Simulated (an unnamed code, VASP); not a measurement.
# One calculation of LiTa4O, two programs

Contents of INCAR:

```
SYSTEM = LiTa4O
PREC = Accurate
ENCUT = 520
EDIFF = 1E-7
ISMEAR = 0
SIGMA = 0.1
LREAL = .FALSE.
LASPH = .TRUE.
NELM = 150
ALGO = Normal
ISIF = 2
LWAVE = .FALSE.
LCHARG = .FALSE.
ISPIN = 2
MAGMOM = 0 1 1 1 1 0
LORBIT = 11
LMAXMIX = 4
GGA = PE
NBANDS = 40
```

The input KPOINTS:

```
regular mesh
0
G
  6 6 2
  0 0 0
```

File POSCAR:

```
LiTa4O
1.0
    2.8885653428      0.0000000000      0.0000000000
   -1.4442826714      2.5015709674      0.0000000000
    0.0000000000      0.0000000000     13.3925565708
Li Ta O
1 4 1
Direct
    0.0000000000      0.0000000000      0.5000000000
    0.6666666667      0.3333333333      0.6946637406
    0.0000000000      0.0000000000      0.8837344055
    0.0000000000      0.0000000000      0.1162655945
    0.6666666667      0.3333333333      0.3053362594
    0.6666666667      0.3333333333      0.0000000000
```

Input for the unnamed code:

```yaml
crystal:
  lattice:
    - [2.8885653428, 0.0, 0.0]
    - [-1.4442826714, 2.5015709674, 0.0]
    - [0.0, 0.0, 13.3925565708]
  atoms:
    - { symbol: Li, position: [0.0, 0.0, 0.5] }
    - { symbol: Ta, position: [0.6666666667, 0.3333333333, 0.6946637406], spin: 1.0 }
    - { symbol: Ta, position: [0.0, 0.0, 0.8837344055], spin: 1.0 }
    - { symbol: Ta, position: [0.0, 0.0, 0.1162655945], spin: 1.0 }
    - { symbol: Ta, position: [0.6666666667, 0.3333333333, 0.3053362594], spin: 1.0 }
    - { symbol: O, position: [0.6666666667, 0.3333333333, 0.0] }
basis:
  ecutwfc: 420
kpoints:
  mp_grid: { grid: [6, 6, 2] }
hamiltonian:
  xc: pbe
scf:
  occupations: { method: gaussian, width: 0.1 }
  lower_state_search: "off"
output:
  forces: true
  stress: true
  eigenvalues: true
  populations: true
magnetization:
  spin_polarized: true
```

Change from the starting cell: species swapped into the NbWSe4 type (P-6m2, No. 187).

Alike in both runs: task single point; functional PBE; k mesh 6 × 6 × 2; occupations gaussian, width 0.1 eV; collinear spin.

```csv
,VASP,unnamed code
version,VASP 6.6.1,unnamed code
potentials or method,"VASP PAW PBE potentials, release 64 (Li_sv, Ta_pv, O)","scalar-relativistic, plane waves, PAW"
plane-wave cutoff (eV),520,420
valence electrons in the cell,53,61
```

VASP gave:

| Property | Result |
| --- | --- |
| gap on the k mesh at the Fermi level (eV) | none |
| rms of the force components (eV/Å) | 0.014 |
| net moment per atom (μB) | 0.00 |

Task: What did the unnamed code give for the same quantities?

Result: gap on the k mesh at the Fermi level (eV): none; rms of the force components (eV/Å): 0.000; net moment per atom (μB): 0.00.

Atom by atom the forces differ by 0.013 eV/Å (rms over components). A gap of «none» marks a metal or a gap that the smearing closes. The functional is the same, so the differences come from potentials, cutoffs and numerics. VASP's potentials hold 53 valence electrons a cell and the unnamed code's 61, so a difference there can come from the potentials and not from the codes. The unnamed code's warnings: seeded moment not kept.

The k mesh is coarse, so the values compare programs but aren't converged. Neither program's run includes spin-orbit coupling. Noted on VASP's run: the cutoff is under 1.25 times that of the potentials, so the pressure is a little rough.

Cost of the runs:

- unnamed code: 18 s of wall time on 1 thread of an Arm Neoverse V2, started by `dft run input.yaml --threads 1 --pin off --max-ram 2560MiB --backend cpu --events-out ev --progress --plain --runs-dir out`.

Each time is that of a single run on a shared host, so it is rough. A time includes anything else that the run computed. The unnamed code was a development build.
